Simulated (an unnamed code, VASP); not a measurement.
**MoS2: VASP beside the unnamed code**

File POSCAR:

```
MoS2
1.0
    3.2027505621      0.0000000000      0.0000000000
   -1.6013752810      2.7736633488      0.0000000000
    0.0000000000      0.0000000000     24.5200000000
S Mo
2 1
Direct
    0.6666666667      0.3333333333      0.3072364409
    0.6666666667      0.3333333333      0.4333363702
    0.3333333333      0.6666666667      0.3703051981
```

INCAR.step1

```
PREC     = Accurate       # precision mode
ENCUT    = 440            # plane-wave cutoff, eV
ISMEAR   = 0              # smearing method
SIGMA    = 0.04           # smearing width, eV
LREAL    = False          # projectors in reciprocal space
LASPH    = True           # aspherical terms in the spheres
NELM     = 120            # most SCF steps
LDIPOL   = True         
IDIPOL   = 3            
DIPOL    = 0.5 0.5 0.370
NBANDS   = 20             # bands
GGA      = PE             # functional
ALGO     = Normal         # electronic algorithm
EDIFF    = 1E-5           # SCF threshold, eV
LWAVE    = True           # write WAVECAR
LCHARG   = False          # write CHGCAR
GGA_COMPAT= False        
NELMDL   = -8
```

The input INCAR.step2:

```
PREC     = Accurate       # precision mode
ENCUT    = 440            # plane-wave cutoff, eV
EDIFF    = 1E-6           # SCF threshold, eV
ISMEAR   = 0              # smearing method
SIGMA    = 0.04           # smearing width, eV
LREAL    = False          # projectors in reciprocal space
LASPH    = True           # aspherical terms in the spheres
NELM     = 120            # most SCF steps
ALGO     = Normal         # electronic algorithm
ISIF     = 2              # what is computed and relaxed
LWAVE    = False          # write WAVECAR
LCHARG   = False          # write CHGCAR
LDIPOL   = True         
IDIPOL   = 3            
DIPOL    = 0.5 0.5 0.370
METAGGA  = R2SCAN         # meta-GGA
LMIXTAU  = True         
LUSE_VDW = True         
IVDW_NL  = 2            
BPARAM   = 11.95        
CPARAM   = 0.0093       
NBANDS   = 20             # bands
ISTART   = 1            
GGA_COMPAT= False
```

File KPOINTS:

```
Automatic mesh
0
Gamma
  12 12 1
```

Input for the unnamed code:

```yaml
crystal:
  lattice:
    - [3.2027505621, 0.0, 0.0]
    - [-1.601375281, 2.7736633488, 0.0]
    - [0.0, 0.0, 24.52]
  atoms:
    - { symbol: S, position: [0.6666666667, 0.3333333333, 0.3072364409] }
    - { symbol: Mo, position: [0.3333333333, 0.6666666667, 0.3703051981] }
    - { symbol: S, position: [0.6666666667, 0.3333333333, 0.4333363702] }
basis:
  ecutwfc: 500
kpoints:
  mp_grid: { grid: [12, 12, 1] }
hamiltonian:
  xc: r2scan
  dispersion: rvv10
  pseudopotentials: { kind: paw, paw: { folder: soft_1 } }
scf:
  occupations: { method: gaussian, width: 0.04 }
  n_extra_bands: 7
  max_iter: 160
output:
  forces: true
  eigenvalues: true
efield:
  axis: 3
  dipole_correction: true
```

Alike in both runs: task single point; functional r2SCAN; dispersion rVV10; k mesh 12 × 12 × 1; occupations gaussian, width 0.04 eV; no spin polarisation.

|  | VASP | unnamed code |
| --- | --- | --- |
| version | VASP 6.6.1 | unnamed code |
| potentials or method | VASP PAW PBE potentials, release 64 (S, Mo_sv), cutoff 440 eV | scalar-relativistic, plane waves, PAW |
| valence electrons in the cell | 26 | 26 |

VASP gave:

| Property | Result |
| --- | --- |
| gap on the k mesh at the Fermi level (eV) | 1.55 |
| least direct gap on the mesh (eV) | 1.70 |
| rms of the force components (eV/Å) | 0.009 |

Problem. Estimate the unnamed code's values.

Solution. gap on the k mesh at the Fermi level (eV): 1.53; least direct gap on the mesh (eV): 1.70; rms of the force components (eV/Å): 0.006.

VASP's potentials were made for PBE, not for r2SCAN.

How long it took:

- unnamed code: 14 s of wall time on 2 threads of an Intel Xeon 6975P-C (Granite Rapids), started by `dft run input.yaml --threads 2 --pin off --max-ram 5120MiB --backend cpu --events-out ev --progress --plain --runs-dir out`.

Each run was timed once on a host shared with other jobs, which can slow it. A run may also have computed things that aren't shown. The unnamed code was a development build.
